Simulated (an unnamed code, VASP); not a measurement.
Two plane-wave programs on WSe

The input POSCAR:

```
WSe
1.0
    0.0000000000      2.7923343792      2.7923343792
    2.7923343792      0.0000000000      2.7923343792
    2.7923343792      2.7923343792      0.0000000000
W Se
1 1
Direct
    0.0000000000      0.0000000000      0.0000000000
    0.2500000000      0.2500000000      0.2500000000
```

File INCAR.step1:

```
SYSTEM = WSe
ALGO = Normal ; EDIFF = 1E-4
ENCUT = 520 ; GGA = PE
ISMEAR = 0 ; ISPIN = 2
LASPH = .True. ; LCHARG = .False.
LMAXMIX = 4 ; LREAL = .False.
LWAVE = .True. ; MAGMOM = 2.5 0
NBANDS = 21 ; NELM = 150
PREC = Accurate ; SIGMA = 0.1
```

The input INCAR.step2:

```
SYSTEM = WSe
ALGO = Normal ; EDIFF = 1E-6
ENCUT = 520 ; ISIF = 2
ISMEAR = 0 ; ISPIN = 2
ISTART = 1 ; LASPH = .True.
LCHARG = .True. ; LELF = .True.
LMAXMIX = 4 ; LMIXTAU = .True.
LORBIT = 11 ; LREAL = .False.
LVHAR = .True. ; LWAVE = .False.
MAGMOM = 2.5 0 ; METAGGA = R2SCAN
NBANDS = 21 ; NELM = 150
PREC = Accurate ; SIGMA = 0.1
```

KPOINTS

```
k-points
0
Gamma
  14 14 14
  0 0 0
```

Input for the unnamed code:

```yaml
crystal:
  lattice:
    - [0.0, 2.7923343796, 2.7923343796]
    - [2.7923343796, 0.0, 2.7923343796]
    - [2.7923343796, 2.7923343796, 0.0]
  atoms:
    - { symbol: W, position: [0.0, 0.0, 0.0], spin: 2.5 }
    - { symbol: Se, position: [0.25, 0.25, 0.25] }
basis:
  ecutwfc: 500
kpoints:
  mp_grid: { grid: [14, 14, 14] }
hamiltonian:
  xc: r2scan
scf:
  occupations: { method: gaussian, width: 0.1 }
  lower_state_search: "off"
output:
  forces: true
  stress: true
  eigenvalues: true
  populations: true
magnetization:
  spin_polarized: true
```

Alike in both runs: task single point; functional r2SCAN; k mesh 14 × 14 × 14; occupations gaussian, width 0.1 eV; collinear spin.

|  | VASP | unnamed code |
| --- | --- | --- |
| version | VASP 6.6.1 | unnamed code |
| potentials or method | VASP PAW PBE potentials, release 64 (W_sv, Se) | scalar-relativistic, plane waves, PAW |
| plane-wave cutoff (eV) | 520 | 500 |
| valence electrons in the cell | 20 | 30 |

|  | VASP | unnamed code | unnamed code less VASP |
| --- | --- | --- | --- |
| gap on the k mesh at the Fermi level (eV) | none | none | - |
| pressure (GPa) | 4.8 | 4.6 | -0.18 |
| net moment per atom (μB) | 0.66 | 0.66 | 0.000 |
| size of the moment on the site where the two differ most (μB) | 1.09 | 0.82 | -0.268 |

VASP's potentials were made for PBE, not for r2SCAN. Site moments also hang on the region over which each program counts them. A gap of «none» marks a metal or a gap that the smearing closes. VASP's potentials hold 20 valence electrons a cell and the unnamed code's 30, so a difference there can come from the potentials and not from the codes. The unnamed code's warnings: stability check not made.

Spin-orbit coupling is off throughout.

Time and hardware:

|  | unnamed code | VASP |
| --- | --- | --- |
| wall time | 98 s | not given |
| run on | 1 thread | 1 core |
| processor | Intel Xeon at 2.5 GHz (Skylake/Cascade Lake) | Intel Xeon 8259CL |
| launch command | `dft run input.yaml --threads 1 --pin off --max-ram 2560MiB --backend cpu --events-out ev --progress --plain --runs-dir out` | `mpirun -np 1 vasp_std > vasp.out` |

Each time is that of a single run on a host shared with other jobs, which can slow it. A time includes anything else that the run computed. The unnamed code was a development build.
